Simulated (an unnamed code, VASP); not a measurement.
## KCl: VASP beside the unnamed code

```xyz
2
Lattice="0.0000 3.1561 3.0614 3.1561 0.0000 3.0614 3.1561 3.1561 0.0000" Properties=species:S:1:pos:R:3 pbc="T T T"
K     0.0000    0.0000    0.0000
Cl    3.1561    3.1561    3.0614
```

Change from the starting cell: zz strain of -3 %.

Alike in both runs: task single point; functional LDA; k mesh 7 × 7 × 7; occupations fermi-dirac, width 0.03 eV; no spin polarisation.

|  | VASP | unnamed code |
| --- | --- | --- |
| version | VASP 6.6.1 | unnamed code |
| potentials or method | VASP PAW LDA potentials, release 64 (K_sv, Cl), cutoff 520 eV | all-electron LAPW, scalar-relativistic |

The unnamed code gave:

* gap on the k mesh at the Fermi level (eV): 4.79
* pressure (GPa): -1.6
* traceless stress, the component that is largest in VASP (GPa): 0.71

Q: What did VASP give for the same quantities?

A: gap on the k mesh at the Fermi level (eV): 4.80; pressure (GPa): -1.5; traceless stress, the component that is largest in VASP (GPa): 0.73.

LDA's correlation is that of Perdew and Zunger in VASP and of Perdew and Wang (1992) in the unnamed code. The unnamed code ran all-electron here, and VASP with PAW potentials.

Run times:

|  | VASP | unnamed code |
| --- | --- | --- |
| wall time | not given | 12 s |
| run on | 1 core | 1 thread |
| processor | Intel Xeon Platinum 8259CL (Skylake/Cascade Lake) | Arm Neoverse N1 |
| launch command | `mpirun -np 1 vasp_std > vasp.out` | `dft run input.yaml --threads 1 --pin off --max-ram 3072MiB --backend cpu --events-out ev --progress --plain --runs-dir out` |

Each run was timed once on a shared host, so it is rough. A time includes anything else that the run computed. The unnamed code was a development build.
